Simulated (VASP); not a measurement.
Set up this calculation in VASP 6.6.1, as the native input.

| Quantity | Value |
| --- | --- |
| Task | single point |
| Functional | r2SCAN |
| Potentials or basis | VASP PAW PBE potentials, release 64 (Hf_pv, O) |
| Cutoff | 520 eV |
| k mesh | 9 × 9 × 1 |
| Occupations | gaussian, width 0.01 eV |
| Spin | no spin polarisation |
| Dipole correction | yes |
| Further INCAR settings | ALGO = Normal; EDIFF = 1e-06; NBANDS = 18 |

HfO2, a slab with vacuum:

```
Hf O
1.0
     3.09604    0.00000    0.00000
    -1.54802    2.68125    0.00000
     0.00000    0.00000   29.68409
Hf O
1 2
Direct
  0.33333 0.66667 0.30319
  0.66667 0.33333 0.34203
  0.66667 0.33333 0.26435
```

The input as run:

POSCAR

```
HfO2
1.0
    3.0960358552      0.0000000000      0.0000000000
   -1.5480179276      2.6812457016      0.0000000000
    0.0000000000      0.0000000000     29.6840926408
Hf O
1 2
Direct
    0.3333333333      0.6666666667      0.3031926934
    0.6666666667      0.3333333333      0.3420346023
    0.6666666667      0.3333333333      0.2643507846
```

INCAR.step1

```
PREC = Accurate
ENCUT = 520
ISMEAR = 0
SIGMA = 0.01
LREAL = F
LASPH = T
NELM = 100
LDIPOL = T
IDIPOL = 3
DIPOL = 0.5 0.5 0.303
NBANDS = 18
GGA = PE
ALGO = Normal
EDIFF = 1E-4
LWAVE = T
LCHARG = F
```

INCAR.step2

```
PREC = Accurate
ENCUT = 520
EDIFF = 1E-6
ISMEAR = 0
SIGMA = 0.01
LREAL = F
LASPH = T
NELM = 100
ALGO = Normal
ISIF = 2
LWAVE = F
LCHARG = T
LDIPOL = T
IDIPOL = 3
DIPOL = 0.5 0.5 0.303
METAGGA = R2SCAN
LMIXTAU = T
LELF = T
LVHAR = T
LVACPOTAV = T
NBANDS = 18
ISTART = 1
```

KPOINTS

```
Automatic mesh
0
Gamma
  9 9 1
```

Potentials or basis: VASP PAW PBE potentials, release 64 (Hf_pv, O).

Run with:

```console
$ cat potpaw_PBE.64/Hf_pv/POTCAR potpaw_PBE.64/O/POTCAR > POTCAR
$ cp INCAR.step1 INCAR
$ mpirun -np 1 vasp_std > vasp.out
$ cp INCAR.step2 INCAR
$ mpirun -np 1 vasp_std > vasp.out
```

Results of the run:

```
Largest force                          : 0.173 eV/Å
Band gap on the k mesh                 : 2.52 eV, indirect (least direct gap 2.58 eV)
Ionisation potential of the upper face : 8.60 eV
```

Caveat: the PAW data sets were made with another functional, which shifts forces and pressure a little; spin-orbit coupling is left out, which moves the levels of the heavy elements.

It took 6.4 min on 1 thread of Intel(R) Xeon(R) Platinum 8259CL CPU @ 2.50GHz (Skylake/Cascade Lake) (shared host), peak memory 0.41 GiB.
